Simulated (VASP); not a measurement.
# HfS2 (P3m1) in VASP: single point with PBEsol

Aim: the single point of HfS2 with PBEsol.

All numbers are computed with VASP 6.6.1; they aren't measurements. Logs are shortened: lines on timing, memory, paths and dates and some standing lists are left out, and cuts for length are marked.

**1. The cell of the first run**

It takes space group P3m1 (No. 156, trigonal). The conventional cell has a = 3.640 Å, b = 3.640 Å, c = 6.116 Å, α = 90.00°, β = 90.00°, γ = 120.00°. Within 3.3 Å of Hf (site symmetry 3m) lie 6 S at 2.50 to 2.55 Å. Within 3.7 Å of S (site symmetry 3m) lie 3 Hf at 2.55 Å and 9 S at 3.51 to 3.64 Å. S (site symmetry 3m) has 3 Hf at 2.50 Å within 3.3 Å.

**2. Single point, PBEsol (last atom moved by 0.08 Å along z, cell strained by +1.0% along z)**

Contents of INCAR:

```
SYSTEM = HfS2
GGA = PS ; ISMEAR = 0
SIGMA = 0.03 ; LWAVE = .False.
LCHARG = .False. ; ISIF = 2
PREC = Accurate ; LASPH = .True.
LREAL = .False. ; ALGO = Normal
EDIFF = 1E-6 ; NELM = 120
GGA_COMPAT = .False. ; ENCUT = 650
EFERMI = MIDGAP
```

Contents of KPOINTS:

```
Automatic mesh
0
Gamma
  14 14 7
  0 0 0
```

Contents of POSCAR:

```
HfS2
1.0
    3.6396641800      0.0000000000      0.0000000000
   -1.8198320900      3.1520416411      0.0000000000
    0.0000000000      0.0000000000      6.1161180947
Hf S
1 2
Direct
    0.0000000000      0.0000000000      0.0000000000
    0.3333333300      0.6666666700      0.2360479500
    0.6666666700      0.3333333300      0.7771630400
```

Potentials or basis: VASP PAW PBE potentials, release 64 (Hf_pv, S).

Command:

```console
> cat potpaw_PBE.64/Hf_pv/POTCAR potpaw_PBE.64/S/POTCAR > POTCAR
> mpirun -np 1 vasp_std > vasp.out
```

OUTCAR:

```text
SYSTEM = HfS2
   GGA = PS
   ISMEAR = 0
   ISIF = 2
   PREC = Accurate
   LASPH = .True.
   LREAL = .False.
   EDIFF = 1E-6
   NELM = 120
   ENCUT = 650
   EFERMI = MIDGAP

 ion  position               nearest neighbor table
   1  0.000  0.000  0.000-   3 2.50   3 2.50   3 2.50   2 2.55   2 2.55   2 2.55
   2  0.333  0.667  0.236-   1 2.55   1 2.55   1 2.55
   3  0.667  0.333  0.777-   1 2.50   1 2.50   1 2.50

  LATTYP: Found a hexagonal cell.
 ALAT       =     3.6396641800
 C/A-ratio  =     1.6804072552

  Lattice vectors:

 A1 = (   3.6396641800,   0.0000000000,   0.0000000000)
 A2 = (  -1.8198320900,   3.1520416411,   0.0000000000)
 A3 = (   0.0000000000,   0.0000000000,   6.1161180947)

Analysis of symmetry for initial positions (statically):
=====================================================================
 Subroutine PRICEL returns:
 Original cell was already a primitive cell.

 Routine SETGRP: Setting up the symmetry group for a
 hexagonal supercell.

 Subroutine GETGRP returns: Found  6 space group operations
 (whereof  6 operations were pure point group operations)
 out of a pool of 24 trial point group operations.

The static configuration has the point symmetry C_3v.

Analysis of symmetry for dynamics (positions and initial velocities):
=====================================================================
 Subroutine PRICEL returns:
 Original cell was already a primitive cell.

 Routine SETGRP: Setting up the symmetry group for a
 hexagonal supercell.

 Subroutine GETGRP returns: Found  6 space group operations
 (whereof  6 operations were pure point group operations)
 out of a pool of 24 trial point group operations.

The dynamic configuration has the point symmetry C_3v.

 Subroutine INISYM returns: Found  6 space group operations
 (whereof  6 operations are pure point group operations),
 and found     1 'primitive' translations

----------------------------------------------------------------------------------------

                                     Primitive cell

  volume of cell :      70.1664

  direct lattice vectors                    reciprocal lattice vectors
     3.639664180  0.000000000  0.000000000     0.274750623  0.158627346  0.000000000
    -1.819832090  3.152041641  0.000000000     0.000000000  0.317254692  0.000000000
     0.000000000  0.000000000  6.116118095     0.000000000  0.000000000  0.163502402

  length of vectors
     3.639664180  3.639664180  6.116118095     0.317254692  0.317254692  0.163502402

  position of ions in fractional coordinates (direct lattice)
     0.000000000  0.000000000  0.000000000
     0.333333330  0.666666670  0.236047950
     0.666666670  0.333333330  0.777163040

  ion indices of the primitive-cell ions
   primitive index   ion index
                 1           1
                 2           2
                 3           3

----------------------------------------------------------------------------------------

 KPOINTS: Automatic mesh

Automatic generation of k-mesh.
 Grid dimensions read from file:
 generate k-points for:   14   14    7

 Generating k-lattice:

  Cartesian coordinates                     Fractional coordinates (reciprocal lattice)
     0.019625044  0.011330525  0.000000000     0.071428571  0.000000000  0.000000000
     0.000000000  0.022661049  0.000000000     0.000000000  0.071428571  0.000000000
     0.000000000  0.000000000  0.023357486     0.000000000  0.000000000  0.142857143

  Length of vectors
     0.022661049  0.022661049  0.023357486

  Shift w.r.t. Gamma in fractional coordinates (k-lattice)
     0.000000000  0.000000000  0.000000000

 Subroutine IBZKPT returns following result:
 ===========================================

 Found    144 irreducible k-points:

 Following reciprocal coordinates:
            Coordinates               Weight
  0.000000  0.000000  0.000000      1.000000
  0.071429  0.000000  0.000000      6.000000
  0.142857 -0.000000  0.000000      6.000000
  0.214286  0.000000  0.000000      6.000000
  0.285714  0.000000  0.000000      6.000000
  0.357143  0.000000  0.000000      6.000000
[... 16 lines left out ...]
  0.285714  0.285714  0.000000      6.000000
  0.357143  0.285714  0.000000      6.000000
 [... further k-points ...]
   k-points           NKPTS =    144   k-points in BZ     NKDIM =    144   number of bands    NBANDS=     15
   number of dos      NEDOS =    301   number of ions     NIONS =      3
   total plane-waves  NPLWV =  48600
   dimension x,y,z NGX =    30 NGY =   30 NGZ =   54
   dimension x,y,z NGXF=    60 NGYF=   60 NGZF=  108
   ions per type =               1   2
   NGX,Y,Z   is equivalent  to a cutoff of  13.70, 13.70, 14.68 a.u.
   NGXF,Y,Z  is equivalent  to a cutoff of  27.41, 27.41, 29.36 a.u.
 SYSTEM =  HfS2
   PREC   = accura    normal or accurate (medium, high low for compatibility)
   ISTART =      0    job   : 0-new  1-cont  2-samecut
   ICHARG =      2    charge: 1-file 2-atom 10-const
   ISPIN  =      1    spin polarized calculation?
   LNONCOLLINEAR =      F non collinear calculations
   LSORBIT =      F    spin-orbit coupling
   LASPH  =      T    aspherical Exc in radial PAW
   ENCUT  =  650.0 eV  47.77 Ry    6.91 a.u.   7.57  7.57 12.71*2*pi/ulx,y,z
   NELM   =    120;   NELMIN=  2; NELMDL= -5     # of ELM steps
   EDIFF  = 0.1E-05   stopping-criterion for ELM
   LREAL  =      F    real-space projection
   EDIFFG = 0.1E-04   stopping-criterion for IOM
   NSW    =      0    number of steps for IOM
   IBRION =     -1    ionic relax: 0-MD 1-quasi-New 2-CG
   NFREE  =      0    steps in history (QN), initial steepest desc. (CG)
   ISIF   =      2    stress and relaxation
   ISYM   =      2    0-nonsym 1-usesym 2-fastsym
   POTIM  = 0.5000    time-step for ionic-motion
   TEBEG  =    0.0;   TEEND  =   0.0 temperature during run

   SCALEE = 1.0000    scale energy and forces
   PSTRESS=    0.0 pullay stress
   NELECT =      22.0000    total number of electrons
   NUPDOWN=      -1.0000    fix difference up-down
   EMIN   =  10.00;   EMAX   =-10.00  energy-range for DOS
   EFERMI =   0.00;   METHOD = MIDGAP
   ISMEAR =     0;   SIGMA  =   0.03  broadening in eV -4-tet -1-fermi 0-gaus
   EFERMI_NEDOS =   21; number of points for ismear=-14 and -15
   IALGO  =     38    algorithm
   IMIX   =      4    mixing-type and parameters
     AMIX     =   0.40;   BMIX     =  1.00
     AMIX_MAG =   1.60;   BMIX_MAG =  1.00
  volume/ion in A,a.u.               =      23.39       157.84
  Fermi-wavevector in a.u.,A,eV,Ry     =   1.112174  2.101704 16.829464  1.236931
  Thomas-Fermi vector in A             =   2.248745
   LORBIT       =      0    0 simple, 1 ext, 2 COOP (PROOUT), +10 PAW based schemes
   GGA     = PS    functional components
   LHFCALC =     F    Hartree Fock is set to
   AEXX    =    0.0000 exact exchange contribution
   IVDW    =     0    specifies the selected vdW correction
   LEPSILON=     F    determine dielectric tensor
   LRPA    =     F    only Hartree local field effects (RPA)

   CSHIFT  =0.1000    complex shift for real part using Kramers Kronig

   OMEGAMAX=  -1.0    maximum frequency
 non-spin polarized calculation
 Gauss-broadening in eV      SIGMA  =   0.03
  energy-cutoff  :      650.00
  volume of cell :       70.17
 maximum number of plane-waves:      2664
   NGX = 15   NGY = 15   NGZ = 25

 number of electron      22.0000001 magnetization

 Free energy of the ion-electron system (eV)
  ---------------------------------------------------
  ext. energy  EPLUGINS =         0.00000000
  ---------------------------------------------------
  free energy    TOTEN  =       -24.03309737 eV

  energy without entropy =      -24.03309737  energy(sigma->0) =      -24.03309737

 E-fermi :   3.2644     XC(G=0):  -9.5075

 val. band max:        2.6551462675   @ k =   0.0714   0.0714   0.0000
 cond. band min:       3.8736304821   @ k =   0.5000   0.0000   0.4286
 fundamental gap:      1.2184842146
 Fermi energy:         3.2643883748

 k-point     1 :       0.0000    0.0000    0.0000
  band No.  band energies     occupation
      1     -27.9169      2.00000
      2     -27.7989      2.00000
      3     -27.7989      2.00000
      4     -10.3603      2.00000
      5      -8.6288      2.00000
      6      -1.8689      2.00000
      7      -0.1992      2.00000
      8      -0.1992      2.00000
      9       2.5474      2.00000
     10       2.6452      2.00000
     11       2.6452      2.00000
     12       4.6287      0.00000
     13       4.6287      0.00000
     14       5.4158      0.00000
     15       8.0801      0.00000

 k-point     2 :       0.0714    0.0000    0.0000
  band No.  band energies     occupation
      1     -27.9150      2.00000
      2     -27.8089      2.00000
      3     -27.8011      2.00000
      4     -10.2991      2.00000
      5      -8.6393      2.00000
      6      -1.7981      2.00000
      7      -0.2802      2.00000
      8      -0.1646      2.00000
      9       2.2343      2.00000
     10       2.4818      2.00000
     11       2.6029      2.00000
     12       4.6795      0.00000
     13       4.8278      0.00000
     14       5.5119      0.00000
     15       7.9724      0.00000

 k-point     3 :       0.1429   -0.0000    0.0000
  band No.  band energies     occupation
      1     -27.9097      2.00000
      2     -27.8366      2.00000
      3     -27.8073      2.00000
      4     -10.1236      2.00000
      5      -8.6681      2.00000
      6      -1.5952      2.00000
      7      -0.4583      2.00000
      8      -0.0719      2.00000
      9       1.3769      2.00000
     10       2.1428      2.00000
     11       2.6515      2.00000
     12       4.6208      0.00000
     13       5.2604      0.00000
     14       5.7659      0.00000
     15       7.7772      0.00000

 k-point     4 :       0.2143    0.0000    0.0000
  band No.  band energies     occupation
      1     -27.9024      2.00000
      2     -27.8760      2.00000
      3     -27.8163      2.00000
      4      -9.8595      2.00000
      5      -8.7064      2.00000
      6      -1.3091      2.00000
      7      -0.6184      2.00000
      8       0.0455      2.00000
      9       0.4733      2.00000
     10       1.8126      2.00000
     11       2.5026      2.00000
     12       4.4507      0.00000
     13       5.7129      0.00000
     14       6.0752      0.00000
     15       7.9336      0.00000
[... 307 lines left out ...]
 k-point    22 :       0.3571    0.2143    0.0000
  band No.  band energies     occupation
      1     -27.9672      2.00000
      2     -27.8904      2.00000
      3     -27.8754      2.00000
      4      -8.9626      2.00000
      5      -8.6403      2.00000
      6      -1.6952      2.00000
      7      -0.7308      2.00000
      8      -0.1896      2.00000
      9       0.4775      2.00000
     10       0.5954      2.00000
     11       1.1783      2.00000
     12       5.0699      0.00000
     13       6.2477      0.00000
     14       6.5088      0.00000
     15       8.2423      0.00000

 k-point    23 :       0.2857    0.2857    0.0000
  band No.  band energies     occupation
      1     -27.9559      2.00000
      2     -27.9045      2.00000
      3     -27.8750      2.00000
      4      -8.9263      2.00000
      5      -8.6611      2.00000
      6      -1.4676      2.00000
      7      -0.8318      2.00000
      8      -0.4781      2.00000
      9       0.4897      2.00000
     10       0.6191      2.00000
     11       1.2138      2.00000
     12       5.2063      0.00000
     13       6.1972      0.00000
     14       6.4977      0.00000
     15       8.1339      0.00000

 k-point    24 :       0.3571    0.2857    0.0000
  band No.  band energies     occupation
      1     -27.9492      2.00000
      2     -27.9185      2.00000
      3     -27.8739      2.00000
      4      -8.9043      2.00000
      5      -8.6310      2.00000
      6      -1.4206      2.00000
      7      -0.8767      2.00000
      8      -0.6424      2.00000
      9       0.5958      2.00000
     10       0.6831      2.00000
     11       1.0787      2.00000
     12       5.1795      0.00000
     13       6.2901      0.00000
     14       6.5026      0.00000
     15       8.3006      0.00000

 [... further k-points ...]

------------------------ aborting loop because EDIFF is reached ----------------------------------------

  FORCE on cell =-STRESS in cart. coord.  units (eV):
  Direction    XX          YY          ZZ          XY          YZ          ZX
  --------------------------------------------------------------------------------------
  -------------------------------------------------------------------------------------
  Total       -0.5122577     -0.5122577      0.5156464      0.0000000      0.0000000      0.0000000
  in kB      -11.6968784    -11.6968784     11.7742554      0.0000000      0.0000000      0.0000000
  external PRESSURE =      -3.8731671 kB  Pullay stress =       0.0000000 kB

 VOLUME and BASIS-vectors are now :
 -----------------------------------------------------------------------------
  energy-cutoff  :      650.00
  volume of cell :       70.17
      direct lattice vectors                 reciprocal lattice vectors
     3.639664180  0.000000000  0.000000000     0.274750623  0.158627346  0.000000000
    -1.819832090  3.152041641  0.000000000     0.000000000  0.317254692  0.000000000
     0.000000000  0.000000000  6.116118095     0.000000000  0.000000000  0.163502402

 POSITION                                       TOTAL-FORCE (eV/Angst)
 -----------------------------------------------------------------------------------
      0.00000      0.00000      0.00000        -0.000000      0.000000      0.628401
     -0.00000      2.10136      1.44370        -0.000000      0.000000     -0.065298
      1.81983      1.05068      4.75322         0.000000     -0.000000     -0.563103
 -----------------------------------------------------------------------------------
    total drift:                                0.000000     -0.000000      0.000059

  FREE ENERGIE OF THE ION-ELECTRON SYSTEM (eV)
  ---------------------------------------------------
  free  energy   TOTEN  =       -24.0330973740 eV

  energy  without entropy=      -24.0330973740  energy(sigma->0) =      -24.03309737
```

It took 2.5 min on 1 thread of Intel Xeon Platinum 8488C (Sapphire Rapids), shared host; peak memory 0.36 GiB.

Results:

```
Free energy            : -24.0331 eV
Pressure               : -0.4 GPa
Largest force          : 0.628 eV/Å
Band gap on the k mesh : 1.22 eV (least direct gap 1.90 eV)
```

Forces in eV/Å, atoms in the order of the input:
```
Hf   0.000  0.000  0.628
S    0.000  0.000 -0.065
S    0.000  0.000 -0.563
```

Caveat: the cell differs from its parent crystal (last atom moved by 0.08 Å along z, cell strained by +1.0% along z); the PAW data sets were made with another functional, which shifts forces and pressure a little; spin-orbit coupling is left out, which moves the levels of the heavy elements; this functional lacks dispersion, which binds layers or chains, so the pressure and a relaxed spacing across them are unreliable. A k mesh can miss the band edges.
